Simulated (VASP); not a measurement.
Wanted: the native input for a VASP 6.6.1 run.

```yaml
Task: single point
Functional: r2SCAN
Potentials_or_basis: VASP PAW PBE potentials, release 64 (Ir)
Cutoff: 550 eV
k_mesh: 15 × 15 × 15
Occupations: gaussian, width 0.1 eV
Spin: no spin polarisation
Dipole_correction: no
Further_INCAR_settings: ALGO = Normal; EDIFF = 1e-06; NBANDS = 10
```

Ir:

```
CELL_PARAMETERS angstrom
0.00000 1.88687 1.91560
1.88687 0.00000 1.91560
1.88687 1.88687 0.00000
ATOMIC_POSITIONS crystal
Ir 0.00000 0.00000 0.00000
```

These files were run (other wordings do the same):

POSCAR

```
Ir
1.0
    0.0000000000      1.8868660000      1.9156000000
    1.8868660000      0.0000000000      1.9156000000
    1.8868660000      1.8868660000      0.0000000000
Ir
1
Direct
    0.0000000000      0.0000000000      0.0000000000
```

INCAR.step1

```
SYSTEM = Ir
ALGO = Normal
EDIFF = 1E-5
ENCUT = 550
GGA = PE
GGA_COMPAT = .False.
ISMEAR = 0
LASPH = .True.
LCHARG = .False.
LREAL = .False.
LWAVE = .True.
NBANDS = 10
NELM = 120
PREC = Accurate
SIGMA = 0.1
```

INCAR.step2

```
SYSTEM = Ir
ALGO = Normal
EDIFF = 1E-6
ENCUT = 550
GGA_COMPAT = .False.
ISIF = 2
ISMEAR = 0
ISTART = 1
LASPH = .True.
LCHARG = .False.
LMIXTAU = .True.
LREAL = .False.
LWAVE = .False.
METAGGA = R2SCAN
NBANDS = 10
NELM = 120
PREC = Accurate
SIGMA = 0.1
```

KPOINTS

```
k-points
0
Gamma
  15 15 15
  0 0 0
```

Potentials or basis: VASP PAW PBE potentials, release 64 (Ir).

The run is started by

```sh
$ cat potpaw_PBE.64/Ir/POTCAR > POTCAR
$ cp INCAR.step1 INCAR
$ mpirun -np 1 vasp_std > vasp.out
$ cp INCAR.step2 INCAR
$ mpirun -np 1 vasp_std > vasp.out
```

Results of the run:

```
Pressure               : 20.0 GPa
Band gap on the k mesh : zero (an odd number of electrons rules out a gap without spin polarisation)
```

Caveat: the stress differs along the axes, from 15 to 22 GPa; the PAW data sets were made with another functional, which shifts forces and pressure a little; spin-orbit coupling is left out, which moves the levels of the heavy elements.

Run time: 99 s on 1 thread of Intel(R) Xeon(R) Processor (Emerald Rapids), with other jobs on the host, peak memory 0.18 GiB.
